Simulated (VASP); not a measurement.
# GaGe3 (Pm-3m) in VASP: notebook

Runs on GaGe3. Level: PBEsol. Tasks: vibrations by perturbation theory, elastic constants.

Everything below comes from runs of VASP 6.6.1. Logs are shortened: lines on timing, memory, paths and dates and some standing lists are left out, and cuts for length are marked.

### 1 The cell of the first run

The structure is cubic, space group Pm-3m (No. 221). Conventional cell: a = 4.278 Å, b = 4.278 Å, c = 4.278 Å, α = 90.00°, β = 90.00°, γ = 90.00°. Ge (site symmetry 4/mmm) has 8 Ge at 3.03 Å and 4 Ga at 3.03 Å within 4.0 Å. Within 4.0 Å of Ga (site symmetry m-3m) lie 12 Ge at 3.03 Å.

### 2 Vibrations by perturbation theory, PBEsol

INCAR reads:

```
SYSTEM = GaGe3
PREC     = Accurate       ! precision mode
ENCUT    = 520            ! plane-wave cutoff, eV
EDIFF    = 1E-8           ! SCF threshold, eV
ISMEAR   = -1             ! smearing method
SIGMA    = 0.05           ! smearing width, eV
LREAL    = .FALSE.        ! projectors in reciprocal space
LASPH    = .TRUE.         ! aspherical terms in the spheres
NELM     = 80             ! most SCF steps
ALGO     = Normal         ! electronic algorithm
ISIF     = 2              ! what is computed and relaxed
LWAVE    = .FALSE.        ! write WAVECAR
LCHARG   = .FALSE.        ! write CHGCAR
GGA      = PS             ! functional
IBRION   = 8              ! ionic algorithm
NSW      = 1              ! ionic steps
```

KPOINTS reads:

```
regular mesh
0
G
  6 6 6
  0 0 0
```

POSCAR reads:

```
GaGe3
1.0
    4.2784660000      0.0000000000      0.0000000000
    0.0000000000      4.2784660000      0.0000000000
    0.0000000000      0.0000000000      4.2784660000
Ge Ga
3 1
Direct
    0.5000000000      0.5000000000      0.0000000000
    0.5000000000      0.0000000000      0.5000000000
    0.0000000000      0.5000000000      0.5000000000
    0.0000000000      0.0000000000      0.0000000000
```

Potentials or basis: VASP PAW PBE potentials, release 64 (Ge_d, Ga_d).

On the command line:

```
$ cat potpaw_PBE.64/Ge_d/POTCAR potpaw_PBE.64/Ga_d/POTCAR > POTCAR
$ mpirun -np 1 vasp_std > vasp.out
```

OUTCAR:

```text
SYSTEM = GaGe3
   PREC = Accurate
   ENCUT = 520
   EDIFF = 1E-8
   ISMEAR = -1
   LREAL = .FALSE.
   LASPH = .TRUE.
   NELM = 80
   ISIF = 2
   GGA = PS
   IBRION = 8
   NSW = 1

 ion  position               nearest neighbor table
   1  0.500  0.500  0.000-
   2  0.500  0.000  0.500-
   3  0.000  0.500  0.500-
   4  0.000  0.000  0.000-

  LATTYP: Found a simple cubic cell.
 ALAT       =     4.2784660000

  Lattice vectors:

 A1 = (   4.2784660000,   0.0000000000,   0.0000000000)
 A2 = (   0.0000000000,   4.2784660000,   0.0000000000)
 A3 = (   0.0000000000,   0.0000000000,   4.2784660000)

Analysis of symmetry for initial positions (statically):
=====================================================================
 Subroutine PRICEL returns:
 Original cell was already a primitive cell.

 Routine SETGRP: Setting up the symmetry group for a
 simple cubic supercell.

 Subroutine GETGRP returns: Found 48 space group operations
 (whereof 48 operations were pure point group operations)
 out of a pool of 48 trial point group operations.

The static configuration has the point symmetry O_h .

Analysis of symmetry for dynamics (positions and initial velocities):
=====================================================================
 Subroutine PRICEL returns:
 Original cell was already a primitive cell.

 Routine SETGRP: Setting up the symmetry group for a
 simple cubic supercell.

 Subroutine GETGRP returns: Found 48 space group operations
 (whereof 48 operations were pure point group operations)
 out of a pool of 48 trial point group operations.

The dynamic configuration has the point symmetry O_h .

 Subroutine INISYM returns: Found 48 space group operations
 (whereof 48 operations are pure point group operations),
 and found     1 'primitive' translations

----------------------------------------------------------------------------------------

                                     Primitive cell

  volume of cell :      78.3185

  direct lattice vectors                    reciprocal lattice vectors
     4.278466000  0.000000000  0.000000000     0.233728631  0.000000000  0.000000000
     0.000000000  4.278466000  0.000000000     0.000000000  0.233728631  0.000000000
     0.000000000  0.000000000  4.278466000     0.000000000  0.000000000  0.233728631

  length of vectors
     4.278466000  4.278466000  4.278466000     0.233728631  0.233728631  0.233728631

  position of ions in fractional coordinates (direct lattice)
     0.500000000  0.500000000  0.000000000
     0.500000000  0.000000000  0.500000000
     0.000000000  0.500000000  0.500000000
     0.000000000  0.000000000  0.000000000

  ion indices of the primitive-cell ions
   primitive index   ion index
                 1           1
                 2           2
                 3           3
                 4           4

[... 100 lines left out ...]
 maximum number of plane-waves:      2176
 NGX is ok and might be reduce to    32
   NGX = 15   NGY = 15   NGZ = 15

--------------------------------------- Ionic step        1  -------------------------------------------

 number of electron      54.9999920 magnetization

 Free energy of the ion-electron system (eV)
  ---------------------------------------------------
  ext. energy  EPLUGINS =         0.00000000
  ---------------------------------------------------
  free energy    TOTEN  =       -17.20753231 eV

  energy without entropy =      -17.18495728  energy(sigma->0) =      -17.19624479

 E-fermi :   5.9917     XC(G=0): -11.1802

 val. band max:        5.9729063847   @ k =   0.3333   0.0000   0.0000
 cond. band min:       6.0367018002   @ k =   0.5000   0.5000   0.0000
 fundamental gap:      0.0637954155
 Fermi energy:         5.9917188780

 k-point     1 :       0.0000    0.0000    0.0000
  band No.  band energies     occupation
      1     -18.7143      2.00000
      2     -18.7143      2.00000
      3     -18.7143      2.00000
      4     -18.7040      2.00000
      5     -18.6702      2.00000
      6     -18.6702      2.00000
[... 709 lines left out ...]
     32      12.6574      0.00000
     33      12.6574      0.00000

------------------------ aborting loop because EDIFF is reached ----------------------------------------

  FORCE on cell =-STRESS in cart. coord.  units (eV):
  Direction    XX          YY          ZZ          XY          YZ          ZX
  --------------------------------------------------------------------------------------
  -------------------------------------------------------------------------------------
  Total       -1.6569751     -1.6569751     -1.6569751     -0.0000000     -0.0000000      0.0000000
  in kB      -33.8970823    -33.8970823    -33.8970823     -0.0000000     -0.0000000      0.0000000
  external PRESSURE =     -33.8970823 kB  Pullay stress =       0.0000000 kB

 VOLUME and BASIS-vectors are now :
 -----------------------------------------------------------------------------
  energy-cutoff  :      520.00
  volume of cell :       78.32
      direct lattice vectors                 reciprocal lattice vectors
     4.278466000  0.000000000  0.000000000     0.233728631  0.000000000  0.000000000
     0.000000000  4.278466000  0.000000000     0.000000000  0.233728631  0.000000000
     0.000000000  0.000000000  4.278466000     0.000000000  0.000000000  0.233728631

 POSITION                                       TOTAL-FORCE (eV/Angst)
 -----------------------------------------------------------------------------------
      2.13923      2.13923      0.00000         0.000000      0.000000      0.000000
      2.13923      0.00000      2.13923         0.000000      0.000000      0.000000
      0.00000      2.13923      2.13923         0.000000      0.000000      0.000000
      0.00000      0.00000      0.00000         0.000000      0.000000      0.000000
 -----------------------------------------------------------------------------------
    total drift:                                0.000000     -0.000000     -0.000000

  FREE ENERGIE OF THE ION-ELECTRON SYSTEM (eV)
  ---------------------------------------------------
  free  energy   TOTEN  =       -17.2075323121 eV

  energy  without entropy=      -17.1849572755  energy(sigma->0) =      -17.19624479

[... ionic steps 2 to 12 ...]

--------------------------------------- Ionic step       13  -------------------------------------------

 Free energy of the ion-electron system (eV)
  ---------------------------------------------------
  ---------------------------------------------------
  free energy    TOTEN  =        -0.16600327 eV

  energy without entropy =       -0.16600328

------------------------ aborting loop because EDIFF is reached ----------------------------------------

 INTERNAL STRAIN TENSOR  FOR ION    4  DIRECTION 1   (eV/Angst):
 -----------------------------------------------------------------------------
    -0.03761  0.00000  0.00000
    -0.00000  0.02169 -0.00000
     0.00000 -0.00000  0.02169

 INTERNAL STRAIN TENSOR FOR ION    4 for displacements in x,y,z  (eV/Angst):
          X           Y           Z          XY          YZ          ZX
  --------------------------------------------------------------------------------
  x     0.00000     0.00000     0.00000     0.00000     0.00000     0.00000
  y     0.00000     0.00000     0.00000     0.00000     0.00000     0.00000
  z     0.00000     0.00000     0.00000     0.00000     0.00000     0.00000

 SECOND DERIVATIVES (NOT SYMMETRIZED)
 ------------------------------------
               1X          1Y          1Z          2X          2Y          2Z          3X          3Y          3Z          4X          4Y          4Z
  1X     0.069011    0.000000    0.000000   -1.775533    0.000000    0.000000    0.490976    0.000000    0.000000    1.215547    0.000000    0.000000
  1Y     0.000000    0.069011    0.000000    0.000000    0.490976    0.000000    0.000000   -1.775533    0.000000    0.000000    1.215547    0.000000
  1Z     0.000000    0.000000   -0.058319   -0.000000    0.000000    0.491422   -0.000000   -0.000000    0.491422   -0.000000    0.000000   -0.924525
  2X    -1.775533    0.000000    0.000000    0.069011    0.000000    0.000000    0.490976    0.000000    0.000000    1.215547    0.000000    0.000000
  2Y     0.000000    0.491422   -0.000000   -0.000000   -0.058319    0.000000    0.000000    0.491422    0.000000    0.000000   -0.924525   -0.000000
  2Z     0.000000    0.000000    0.490976    0.000000    0.000000    0.069011    0.000000    0.000000   -1.775533    0.000000    0.000000    1.215547
  3X     0.491422    0.000000   -0.000000    0.491422    0.000000    0.000000   -0.058319   -0.000000    0.000000   -0.924525    0.000000   -0.000000
  3Y     0.000000   -1.775533    0.000000    0.000000    0.490976    0.000000    0.000000    0.069011    0.000000    0.000000    1.215547    0.000000
  3Z     0.000000    0.000000    0.490976    0.000000    0.000000   -1.775533    0.000000    0.000000    0.069011    0.000000    0.000000    1.215547
  4X     1.253468    0.000000    0.000000    1.253468    0.000000   -0.000000   -0.890398   -0.000000    0.000000   -1.616538    0.000000   -0.000000
  4Y    -0.000000    1.253468    0.000000    0.000000   -0.890398    0.000000    0.000000    1.253468    0.000000    0.000000   -1.616538   -0.000000
  4Z    -0.000000   -0.000000   -0.890398    0.000000    0.000000    1.253468    0.000000   -0.000000    1.253468   -0.000000   -0.000000   -1.616538

 Eigenvectors and eigenvalues of the dynamical matrix
 ----------------------------------------------------

   1 f  =    3.588426 THz    22.546744 2PiTHz  119.696999 cm-1    14.840530 meV
             X         Y         Z           dx          dy          dz
      2.139233  2.139233  0.000000    -0.469947    0.058663   -0.000000
      2.139233  0.000000  2.139233    -0.469947   -0.036094   -0.000000
      0.000000  2.139233  2.139233     0.289149    0.058663    0.000000
      0.000000  0.000000  0.000000     0.677753   -0.084604   -0.000000
[... 71 lines left out ...]
  12 f/i=    2.491707 THz    15.655858 2PiTHz   83.114407 cm-1    10.304869 meV
             X         Y         Z           dx          dy          dz
      2.139233  2.139233  0.000000    -0.604004   -0.351807   -0.000000
      2.139233  0.000000  2.139233     0.604004   -0.000000    0.106821
      0.000000  2.139233  2.139233     0.000000    0.351807   -0.106821
      0.000000  0.000000  0.000000    -0.000000   -0.000000    0.000000

--------------------------------------------------------------------------------------------------------

 ELASTIC MODULI CONTR FROM IONIC RELAXATION (kBar)
 Direction    XX          YY          ZZ          XY          YZ          ZX
 --------------------------------------------------------------------------------
 XX           0.0000      0.0000      0.0000      0.0000      0.0000      0.0000
 YY           0.0000      0.0000      0.0000      0.0000      0.0000      0.0000
 ZZ           0.0000      0.0000      0.0000      0.0000      0.0000      0.0000
 XY           0.0000      0.0000      0.0000      0.0000      0.0000      0.0000
 YZ           0.0000      0.0000      0.0000      0.0000      0.0000      0.0000
 ZX           0.0000      0.0000      0.0000      0.0000      0.0000      0.0000
 --------------------------------------------------------------------------------
```

Run time: 4.7 min. Hardware: 1 thread of Intel Xeon 6975P-C (Granite Rapids), shared host; peak memory 0.45 GiB.

Results:

```
Highest phonon frequency at Γ : 120 cm⁻¹
Most unstable mode            : 83i cm⁻¹
```

Phonon frequencies in cm⁻¹ (negative: imaginary):
```
              q point                                frequencies
(0.000, 0.000, 0.000)  -83 -83 -83 -38 -38 -38 2 2 2 120 120 120
```

Caveat: the cell stands under pressure or tension, which shifts response properties; some modes are imaginary; the PAW data sets were made with another functional, which shifts forces and pressure a little.

### 3 Elastic constants, PBEsol

INCAR reads:

```
SYSTEM = GaGe3
PREC     = Accurate       ! precision mode
ENCUT    = 600            ! plane-wave cutoff, eV
EDIFF    = 1E-8           ! SCF threshold, eV
ISMEAR   = -1             ! smearing method
SIGMA    = 0.05           ! smearing width, eV
LREAL    = .FALSE.        ! projectors in reciprocal space
LASPH    = .TRUE.         ! aspherical terms in the spheres
NELM     = 80             ! most SCF steps
ALGO     = Normal         ! electronic algorithm
ISIF     = 3              ! what is computed and relaxed
LWAVE    = .FALSE.        ! write WAVECAR
LCHARG   = .FALSE.        ! write CHGCAR
GGA      = PS             ! functional
NBANDS   = 36             ! bands
IBRION   = 6              ! ionic algorithm
NFREE    = 2            
POTIM    = 0.015          ! step
NSW      = 1              ! ionic steps
```

KPOINTS reads:

```
Automatic mesh
0
G
  6 6 6
  0 0 0
```

POSCAR is that of step 2.

Potentials or basis: VASP PAW PBE potentials, release 64 (Ge_d, Ga_d).

On the command line:

```
$ cat potpaw_PBE.64/Ge_d/POTCAR potpaw_PBE.64/Ga_d/POTCAR > POTCAR
$ mpirun -np 1 vasp_std > vasp.out
```

Run time: 50 min. Hardware: 1 thread of Oxide Virtual Turin-like, shared host; peak memory 0.46 GiB.

The run converged. Its results:

* Elastic constants C11, C12, C44: 7, 71, -2 GPa
* Voigt bulk modulus: 50 GPa
* Highest phonon frequency at Γ: 120 cm⁻¹
* Most unstable mode: 82i cm⁻¹

Phonon frequencies in cm⁻¹ (negative: imaginary):
| q point | frequencies |
| --- | --- |
| (0.000, 0.000, 0.000) | -82 -82 -82 -38 -38 -38 1 1 1 120 120 120 |

Elastic tensor in Voigt notation (GPa, in the Cartesian axes of the cell as first typed):
```
 7 71 71  0  0  0
71  7 71  0  0  0
71 71  7  0  0  0
 0  0  0 -2  0  0
 0  0  0  0 -2  0
 0  0  0  0  0 -2
```

Clamped-ion elastic tensor (GPa):
```
 7 71 71  0  0  0
71  7 71  0  0  0
71 71  7  0  0  0
 0  0  0 -2  0  0
 0  0  0  0 -2  0
 0  0  0  0  0 -2
```

Note on the elastic constants: the cell is under a tension of 3.4 GPa (a pressure of −3.4 GPa), the mean of the first three numbers on the first "in kB" line of OUTCAR. That line isn't among those quoted here. By convention, VASP's IBRION = 6 tables give the curvature of the energy in logarithmic strain, while the moduli and stability follow from the slopes of stress against strain. In a stressed cell the two differ by the pressure in the nine constants of the upper-left block (C11, C12, …, C33). So 3.4 GPa was taken from those nine, and the others, such as C44, are unchanged. That makes C11 7 GPa in place of 11, and the Voigt bulk modulus 50 GPa in place of 53.

Caveat: the cell is under stress, which shifts elastic constants; some modes are imaginary; the elastic tensor has a negative eigenvalue, so either the cell is unstable as it stands or the mesh is too thin; the PAW data sets were made with another functional, which shifts forces and pressure a little.
